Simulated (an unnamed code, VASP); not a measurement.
**One calculation of Sn5GeO6, two programs**

```
CELL_PARAMETERS angstrom
3.83002 0.00000 0.00000
0.00000 3.83002 0.00000
0.00000 0.00000 14.97347
ATOMIC_POSITIONS crystal
Sn 0.50000 0.50000 0.07077
Sn 0.50000 0.50000 0.40973
Sn 0.50000 0.50000 0.75122
Sn 0.00000 0.00000 0.25316
Sn 0.00000 0.00000 0.59436
Ge 0.00000 0.00000 0.92802
O 0.00000 0.50000 0.99250
O 0.00000 0.50000 0.33136
O 0.00000 0.50000 0.67251
O 0.50000 0.00000 0.99250
O 0.50000 0.00000 0.33136
O 0.50000 0.00000 0.67251
```

Alike in both runs: functional PBE; k mesh 8 × 8 × 2; occupations gaussian, width 0.02 eV; no spin polarisation.

The unnamed code relaxed the structure, and its values are those at the end. VASP's run is a single point on that final structure, the one shown.

```csv
,VASP,unnamed code
version,VASP 6.6.1,unnamed code
potentials or method,"VASP PAW PBE potentials, release 64 (Sn_d, Ge_d, O)","scalar-relativistic, plane waves, PAW"
plane-wave cutoff (eV),520,420
valence electrons in the cell,120,120
```

|  | VASP | unnamed code | unnamed code less VASP |
| --- | --- | --- | --- |
| gap on the k mesh at the Fermi level (eV) | 0.70 | 0.70 | -0.002 |
| least direct gap on the mesh (eV) | 1.39 | 1.42 | +0.034 |
| pressure (GPa) | 0.2 | 0.0 | -0.19 |
| rms of the force components (eV/Å) | 0.031 | 0.001 | -0.0304 |

Cost of the runs:

- unnamed code: 239 s of wall time on 1 thread of an Intel Xeon Platinum 8488C (Sapphire Rapids), started by `dft run input.yaml --threads 1 --pin off --max-ram 2560MiB --backend cpu --events-out ev --progress --plain --runs-dir out`.

Each run was timed once on a shared host, so it is rough. The unnamed code's time covers its whole relaxation, of 5 steps. The unnamed code was a development build. These times show the scale of the cost.
